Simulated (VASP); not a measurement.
# I (R-3m) in VASP: notebook, part 2 of 2

VASP 6.6.1.

## Step 4: Electric field gradients, LDA (shortest bond scaled by 1.1)

Input file INCAR:

```
PREC = Accurate
ENCUT = 520
EDIFF = 1E-8
ISMEAR = -1
SIGMA = 0.05
LREAL = False
LASPH = True
NELM = 80
ALGO = Normal
ISIF = 2
LWAVE = False
LCHARG = False
GGA = CA
LEFG = True
NBANDS = 14
```

Input file KPOINTS:

```
regular mesh
0
Gamma
  8 8 8
```

Input file POSCAR:

```
I
1.0
    0.0000000000      3.4897660234      3.4897660234
    3.4897660234      0.0000000000      3.4897660234
    3.4897660234      3.4897660234      0.0000000000
I
2
Direct
   -0.0875000000     -0.1375000000     -0.1375000000
    0.0875000000      0.1375000000      0.1375000000
```

Potentials or basis: VASP PAW LDA potentials, release 64 (I).

Command:

```console
cat potpaw_LDA.64/I/POTCAR > POTCAR
mpirun -np 1 vasp_std > vasp.out
```

OUTCAR:

```text
PREC = Accurate
   ENCUT = 520
   EDIFF = 1E-8
   ISMEAR = -1
   LREAL = False
   LASPH = True
   NELM = 80
   ISIF = 2
   GGA = CA

 ion  position               nearest neighbor table
   1  0.913  0.862  0.862-   2 2.94   2 2.94   2 2.94   2 3.32
   2  0.087  0.138  0.138-   1 2.94   1 2.94   1 2.94   1 3.32

  LATTYP: Found a face centered cubic cell.
 ALAT       =     6.9795320468

  Lattice vectors:

 A1 = (   0.0000000000,   3.4897660234,   3.4897660234)
 A2 = (   3.4897660234,   0.0000000000,   3.4897660234)
 A3 = (   3.4897660234,   3.4897660234,   0.0000000000)

Analysis of symmetry for initial positions (statically):
=====================================================================
 Subroutine PRICEL returns:
 Original cell was already a primitive cell.

 Routine SETGRP: Setting up the symmetry group for a
 face centered cubic supercell.

 Subroutine GETGRP returns: Found 12 space group operations
 (whereof  4 operations were pure point group operations)
 out of a pool of 48 trial point group operations.

The static configuration has the point symmetry C_2h.
 The point group associated with its full space group is D_3d.

Analysis of symmetry for dynamics (positions and initial velocities):
=====================================================================
 Subroutine PRICEL returns:
 Original cell was already a primitive cell.

 Routine SETGRP: Setting up the symmetry group for a
 face centered cubic supercell.

 Subroutine GETGRP returns: Found 12 space group operations
 (whereof  4 operations were pure point group operations)
 out of a pool of 48 trial point group operations.

The dynamic configuration has the point symmetry C_2h.
[... 169 lines left out ...]
     13      11.4614      0.00000
     14      11.4614      0.00000
[... 377 lines left out ...]
      1     -10.9461      2.00000
      2      -8.5435      2.00000
      3      -1.7378      2.00000
      4      -0.4746      2.00000
      5      -0.0806      2.00000
      6       1.9274      2.00000
      7       2.7784      2.00000
      8       3.6312      0.11194
      9       8.1397      0.00000
     10       8.9168      0.00000
     11       9.0066      0.00000
     12      10.9007      0.00000
     13      11.9370      0.00000
     14      12.8003      0.00000

 [... further k-points ...]
[... 5 lines left out ...]
  --------------------------------------------------------------------------------------
  -------------------------------------------------------------------------------------
  Total        3.6076295      3.6076295      3.6076295      0.6358855     -0.6358855      0.6358855
  in kB       68.0007322     68.0007322     68.0007322     11.9858976    -11.9858976     11.9858976
  external PRESSURE =      68.0007322 kB  Pullay stress =       0.0000000 kB

 VOLUME and BASIS-vectors are now :
 -----------------------------------------------------------------------------
  energy-cutoff  :      520.00
  volume of cell :       85.00
      direct lattice vectors                 reciprocal lattice vectors
     0.000000000  3.489766023  3.489766023    -0.143276081  0.143276081  0.143276081
     3.489766023  0.000000000  3.489766023     0.143276081 -0.143276081  0.143276081
     3.489766023  3.489766023  0.000000000     0.143276081  0.143276081 -0.143276081

 POSITION                                       TOTAL-FORCE (eV/Angst)
 -----------------------------------------------------------------------------------
      6.01985      6.19433      6.19433        -0.375981      0.375981      0.375981
      0.95969      0.78520      0.78520         0.375981     -0.375981     -0.375981
 -----------------------------------------------------------------------------------
    total drift:                               -0.000000      0.000000      0.000000

  FREE ENERGIE OF THE ION-ELECTRON SYSTEM (eV)
  ---------------------------------------------------
  free  energy   TOTEN  =        -2.5025638250 eV

  energy  without entropy=       -2.4797847831  energy(sigma->0) =       -2.49117430

 Electric field gradients (V/A^2)
---------------------------------------------------------------------
 ion       V_xx      V_yy      V_zz      V_xy      V_xz      V_yz
---------------------------------------------------------------------
   1      -0.000     0.000     0.000   240.935   240.935  -240.935
   2      -0.000     0.000     0.000   240.935   240.935  -240.935
---------------------------------------------------------------------

 Electric field gradients after diagonalization (V/A^2)
 (convention: |V_zz| > |V_xx| > |V_yy|)
----------------------------------------------------------------------
 ion       V_xx      V_yy      V_zz     asymmetry (V_yy - V_xx)/ V_zz
----------------------------------------------------------------------
   1     240.935   240.935  -481.870       0.000
   2     240.935   240.935  -481.870       0.000
----------------------------------------------------------------------

           NMR quadrupolar parameters

 Cq : quadrupolar parameter    Cq=e*Q*V_zz/h
 eta: asymmetry parameters     (V_yy - V_xx)/ V_zz
 Q  : nuclear electric quadrupole moment in mb (millibarn)
----------------------------------------------------------------------
 ion       Cq(MHz)       eta       Q (mb)
----------------------------------------------------------------------
   1      -1.165       0.000       1.000
   2      -1.165       0.000       1.000
----------------------------------------------------------------------
```

OSZICAR:

```text
N       E                     dE             d eps       ncg     rms          rms(c)
DAV:   1     0.694290923973E+02    0.69429E+02   -0.51689E+03  1820   0.796E+02
DAV:   2     0.264229049191E+01   -0.66787E+02   -0.61923E+02  2496   0.127E+02
DAV:   3    -0.241673517807E+01   -0.50590E+01   -0.50026E+01  2342   0.397E+01
DAV:   4    -0.252719289237E+01   -0.11046E+00   -0.11043E+00  2548   0.688E+00
DAV:   5    -0.252856272073E+01   -0.13698E-02   -0.13698E-02  2412   0.719E-01    0.123E+01
DAV:   6    -0.250803086379E+01    0.20532E-01   -0.16162E-02  2228   0.648E-01    0.745E+00
DAV:   7    -0.250319995182E+01    0.48309E-02   -0.27757E-02  2270   0.804E-01    0.159E-01
DAV:   8    -0.250255913595E+01    0.64082E-03   -0.37767E-03  2102   0.333E-01    0.101E-01
DAV:   9    -0.250256452082E+01   -0.53849E-05   -0.61124E-05  2420   0.525E-02    0.467E-02
DAV:  10    -0.250256422558E+01    0.29524E-06   -0.26566E-06  2452   0.108E-02    0.742E-03
DAV:  11    -0.250256383021E+01    0.39536E-06   -0.16982E-06  2342   0.647E-03    0.329E-03
DAV:  12    -0.250256382039E+01    0.98228E-08   -0.11717E-07  2252   0.199E-03    0.177E-03
DAV:  13    -0.250256382499E+01   -0.45960E-08   -0.65740E-09  1684   0.492E-04
   1 F= -.25025638E+01 E0= -.24911743E+01  d E =-.227790E-01
```

Wall time 36 s (1 thread of Intel Xeon 8481C, shared host); peak memory 0.22 GiB.

What came out:

- Free energy: -2.5026 eV
- Pressure: 6.8 GPa
- Largest force: 0.651 eV/Å
- Band gap on the k mesh: zero (bands 7 and 8 overlap by 1.82 eV)
- Largest electric field gradient by atom: I -481.9 V/Å²

Forces on the atoms (eV/Å):
```
I   -0.376  0.376  0.376
I    0.376 -0.376 -0.376
```

Electric field gradients, principal values (V/Å²):
| atom | least | middle | greatest (by size) |
| --- | --- | --- | --- |
| 1 I | 240.935 | 240.935 | -481.870 |
| 2 I | 240.935 | 240.935 | -481.870 |

Caveat: the cell differs from its parent crystal (shortest bond scaled by 1.1); the cell stands under pressure; without QUAD_EFG the Cq values of the log hold for a quadrupole moment of 1 mb, not for the nuclei; spin-orbit coupling is left out, which moves the levels of the heavy elements.

## Step 5: The runs side by side

```csv
cell,gap on the mesh (eV),pressure (GPa),largest force (eV/Å)
"as given, shortest bond scaled by 0.82",none,12.0,2.06
"as given, shortest bond scaled by 0.58",0.68,95.6,84.23
"as given, shortest bond scaled by 1.1",none,6.8,0.65
```

Alike in all rows: task electric field gradients; level LDA; potentials or basis VASP PAW LDA potentials, release 64 (I); no spin polarisation; k mesh 8 × 8 × 8; cutoff (eV) 520; smearing fermi-dirac 0.05 eV.

Caveats: the cell stands under pressure; spin-orbit coupling is left out, which moves the levels of the heavy elements; forces of over 1 eV/Å act on the atoms, so gaps and moduli don't describe the material at rest (at least some runs); atoms lie so close that the PAW spheres overlap strongly, which falsifies energies and pressures (at least some runs).

Absolute energies hang on the potentials; compare differences alone.
